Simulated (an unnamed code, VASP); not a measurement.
**TiAl2 in VASP and in the unnamed code**

```
Ti Al
1.0
     1.84561   -5.70682    0.00000
     1.84561    5.70682    0.00000
     0.00000    0.00000    3.96200
Ti Al
2 4
Direct
  0.65606 0.34394 0.00000
  0.34394 0.65606 0.00000
  0.00000 0.00000 0.00000
  0.82698 0.17302 0.50000
  0.17302 0.82698 0.50000
  0.50000 0.50000 0.50000
```

Change from the starting cell: volume 13.910 Å^3 an atom, stretch along c over the lengths across it, relative to the relaxed cell 1.0549.

Alike in both runs: task single point; functional LDA; k mesh 12 × 12 × 12; occupations gaussian, width 0.15 eV; no spin polarisation.

|  | VASP | unnamed code |
| --- | --- | --- |
| version | VASP 6.6.1 | unnamed code |
| potentials or method | VASP PAW LDA potentials, release 64 (Ti_sv, Al) | scalar-relativistic, plane waves, PAW |
| plane-wave cutoff (eV) | 520 | 520 |
| valence electrons in the cell | 36 | 36 |

|  | VASP | unnamed code | unnamed code less VASP |
| --- | --- | --- | --- |
| gap on the k mesh at the Fermi level (eV) | none | none | - |
| pressure (GPa) | 12.6 | 12.4 | -0.26 |
| traceless stress, the component that is largest in VASP (GPa) | -6.68 | -6.66 | +0.017 |
| rms of the force components (eV/Å) | 0.132 | 0.129 | -0.0034 |

The unnamed code warns that its potentials were made for another functional, while VASP's fit it. LDA's correlation is that of Perdew and Zunger in VASP and of Perdew and Wang (1992) in the unnamed code. Atom by atom the forces differ by 0.003 eV/Å (rms over components). A gap of «none» marks a metal or a gap that the smearing closes.

Time and hardware:

|  | VASP | unnamed code |
| --- | --- | --- |
| wall time | not given | 18 s |
| run on | 1 core | 4 threads |
| processor | Intel Xeon Platinum 8124M (Skylake/Cascade Lake) | Arm Neoverse V1 |
| launch command | `mpirun -np 1 vasp_std > vasp.out` | `dft run input.yaml --threads 4 --pin off --max-ram 8192MiB --backend cpu --events-out ev --progress --plain --runs-dir out` |

Each run was timed once on a shared host, so it is rough. A run may also have computed things that aren't shown. The unnamed code was a development build. These times show the scale of the cost.
